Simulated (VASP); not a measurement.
Wanted: the native input for a VASP 6.6.1 run.

```
Task                   : single point
Functional             : PBE
Dispersion             : D3(BJ)
Potentials or basis    : VASP PAW PBE potentials, release 64 (S, Mo_sv)
Cutoff                 : 520 eV
k mesh                 : 30 × 30 × 1
Occupations            : gaussian, width 0.05 eV
Spin                   : no spin polarisation
Dipole correction      : yes
Further INCAR settings : ALGO = Normal; EDIFF = 1e-06; NBANDS = 20
```

The structure of MoS2 lies in POSCAR:

```
MoS2
1.0
    3.1546236326     -0.0000000029      0.0000000000
   -1.5773118138      2.7319842066      0.0000000000
    0.0000000000      0.0000000000     23.1355213657
S Mo
2 1
Direct
    0.6666666667      0.3333333333      0.4322357747
    0.6666666667      0.3333333333      0.5677642253
    0.3333333333      0.6666666667      0.4999991833
```

One way to write it, as run:

INCAR

```
SYSTEM = MoS2
ALGO = Normal ; DIPOL = 0.5 0.5 0.500
EDIFF = 1E-6 ; ENCUT = 520
GGA = PE ; IDIPOL = 3
ISIF = 2 ; ISMEAR = 0
IVDW = 12 ; LASPH = .TRUE.
LCHARG = .FALSE. ; LDIPOL = .TRUE.
LREAL = .FALSE. ; LWAVE = .FALSE.
NBANDS = 20 ; NELM = 80
PREC = Accurate ; SIGMA = 0.05
```

KPOINTS

```
k-points
0
G
  30 30 1
  0 0 0
```

Potentials or basis: VASP PAW PBE potentials, release 64 (S, Mo_sv).

Launch:

```console
$ cat potpaw_PBE.64/S/POTCAR potpaw_PBE.64/Mo_sv/POTCAR > POTCAR
$ mpirun -np 1 vasp_std > vasp.out
```

Results of the run:

The largest force is 0.022 eV/Å. The band gap on the k mesh is 1.78 eV and the dispersion energy per atom is -0.319 eV.

Run time: 4 min on 1 thread of AMD EPYC 9R45 96-Core Processor (Zen 5) (shared host), peak memory 0.52 GiB.
